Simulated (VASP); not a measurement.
The system is YMn3.

```
Mn Y
1.0
     4.10086    0.00000    0.00000
     0.00000    4.10086    0.00000
     0.00000    0.00000    4.10086
Mn Y
3 1
Direct
  0.00000 0.50000 0.50000
  0.50000 0.00000 0.50000
  0.50000 0.50000 0.00000
  0.00000 0.00000 0.00000
```

```yaml
Program: VASP 6.6.1
Task: relaxation of cell and atoms
Functional: PBE
Potentials_or_basis: VASP PAW PBE potentials, release 64 (Mn_pv, Y_sv)
Cutoff: 600 eV
k_mesh: 10 × 10 × 10
Occupations: gaussian, width 0.1 eV
Spin: no spin polarisation
```

At the start: pressure -15.7 GPa; volume 17.24 Å³/atom.

How do energy, volume and symmetry change on relaxing?

Over 9 steps the energy falls by 143.1 meV/atom and the volume is 14.70 Å³/atom (-14.7 %); space group Pm-3m (No. 221, to 0.1 Å) before and after.

Step by step:
| step | energy change (eV) | largest force (eV/Å) | pressure (GPa) | volume (Å³) |
| --- | --- | --- | --- | --- |
| 1 | 0.0000 | 0.0000 | -15.71 | 68.96 |
| 2 | -0.3227 | 0.0000 | 15.96 | 53.43 |
| 3 | -0.5723 | 0.0000 | -0.20 | 58.88 |
| 4 | -0.5723 | 0.0000 | 0.14 | 58.69 |
| 5 | -0.5724 | 0.0000 | 0.13 | 58.80 |
| 6 | -0.5716 | 0.0000 | -0.75 | 59.11 |
| 7 | -0.5723 | 0.0000 | -0.16 | 58.84 |
| 8 | -0.5724 | 0.0000 | -0.17 | 58.82 |
| 9 | -0.5724 | 0.0000 | -0.10 | 58.81 |

Final structure:
```cif
data_structure
_symmetry_space_group_name_H-M 'P 1'
_symmetry_Int_Tables_number 1
_cell_length_a 3.8887
_cell_length_b 3.8887
_cell_length_c 3.8887
_cell_angle_alpha 90.000
_cell_angle_beta 90.000
_cell_angle_gamma 90.000
_cell_volume 58.81
loop_
_atom_site_label
_atom_site_type_symbol
_atom_site_fract_x
_atom_site_fract_y
_atom_site_fract_z
_atom_site_occupancy
Mn1 Mn 0.00000 0.50000 0.50000 1
Mn2 Mn 0.50000 0.00000 0.50000 1
Mn3 Mn 0.50000 0.50000 0.00000 1
Y1 Y 0.00000 0.00000 0.00000 1
```

Caveat: the run has no spin polarisation.

The PBE cell relaxation behind this (4 atoms in its input) needed 9.4 min (wall time) on one MPI rank of Intel Xeon 6975P-C (Granite Rapids). Command: `mpirun -np 1 vasp_std > vasp.out`. The host was shared with other jobs, which can slow a run.
